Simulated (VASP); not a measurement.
Crystal: CaO.

```
Ca O
1.0
     2.90321    0.00000    0.00000
     0.00000    2.90321    0.00000
     0.00000    0.00000    2.90321
Ca O
1 1
Cartesian
  0.0000 0.0000 0.0000
  1.4516 1.4516 1.4516
```

Base run:

```yaml
Program: VASP 6.6.1
Functional: r2SCAN0
Potentials_or_basis: VASP PAW PBE potentials, release 64 (Ca_sv, O)
Cutoff: 520 eV
k_mesh: 6 × 6 × 6
Occupations: gaussian, width 0.01 eV
Spin: no spin polarisation
```

Its results: band gap on the k mesh 5.59 eV (least direct gap 5.94 eV); pressure -0.6 GPa.

Q: The run is repeated on the same cell with these changes: functional from r2SCAN0 to HF; share of exact exchange from 0.25 to 1. What comes out?

A: Band gap on the k mesh 13.49 eV (least direct gap 13.92 eV); pressure 6.1 GPa.

Caveats: the structure was generated, so it needn't be the stable form of CaO; the PAW data sets were made with another functional, which shifts forces and pressure a little; the cell stands under pressure (at least some runs).

A k mesh can miss the band edges.

Wall times with 2 atoms in the input: r2SCAN0 single point, 12 min on one MPI rank of Intel Xeon 6975P-C (Granite Rapids); HF single point, 50 min on one MPI rank of Intel Xeon Platinum 8124M (Skylake/Cascade Lake). The times give a sense of scale, and aren't a controlled comparison. The hosts were shared, so the times are rough.
